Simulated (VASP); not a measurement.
TiO2: single point with PBE

Crystal: TiO2.

```xyz
6
Lattice="-1.8781 1.8781 4.5142 1.8781 -1.8781 4.5142 1.8781 1.8781 -4.5142" Properties=species:S:1:pos:R:3 pbc="T T T"
Ti    0.0000    0.0000    0.0000
Ti    0.0000    1.8781    2.2571
O     0.0000    0.0000    1.9501
O     0.0000    1.8781    4.2072
O     0.0000    1.8781    0.3069
O     0.0000    0.0000    7.0782
```

```yaml
Program: VASP 6.6.1
Task: single point
Functional: PBE
Potentials_or_basis: VASP PAW PBE potentials, release 64 (Ti_sv, O)
Cutoff: 600 eV
k_mesh: 10 × 10 × 10
Occupations: gaussian, width 0.02 eV
Spin: no spin polarisation
Dipole_correction: no
Further_INCAR_settings: ALGO = Normal; EDIFF = 1e-06; NBANDS = 33
```

* Pressure: 18.5 GPa
* Largest force: 0.026 eV/Å
* Band gap on the k mesh: 1.96 eV (least direct gap 2.47 eV)

Forces on the atoms (eV/Å):
```
Ti   0.000  0.000  0.000
Ti   0.000  0.000  0.000
O    0.000  0.000  0.026
O    0.000  0.000  0.026
O    0.000  0.000 -0.026
O    0.000  0.000 -0.026
```

Stress tensor (GPa, compression positive):
```
18.52  0.00  0.00
 0.00 18.52  0.00
 0.00  0.00 18.61
```

Levels at points of the mesh, in eV from the valence-band top:
| k point | band 21 | band 22 | band 23 | band 24 | band 25 | band 26 | band 27 | band 28 |
| --- | --- | --- | --- | --- | --- | --- | --- | --- |
| (0.00, 0.00, 0.00) | -0.73 | -0.73 | -0.69 | -0.69 | 1.96 | 2.92 | 3.71 | 3.71 |
| (0.50, 0.00, 0.00) | -2.18 | -1.17 | -0.97 | -0.69 | 3.28 | 3.36 | 3.72 | 3.94 |
| (0.50, 0.50, 0.00) | -2.41 | -2.41 | 0.00 | 0.00 | 3.63 | 3.63 | 4.07 | 4.07 |
| (0.50, 0.50, 0.50) | -1.44 | -1.44 | -0.30 | -0.30 | 2.42 | 2.42 | 3.81 | 3.81 |

Run time: 9.5 min on 1 thread of Oxide Virtual Turin-like Processor (shared host), peak memory 0.36 GiB.

Caveat: the cell stands under pressure. A k mesh can miss the band edges.
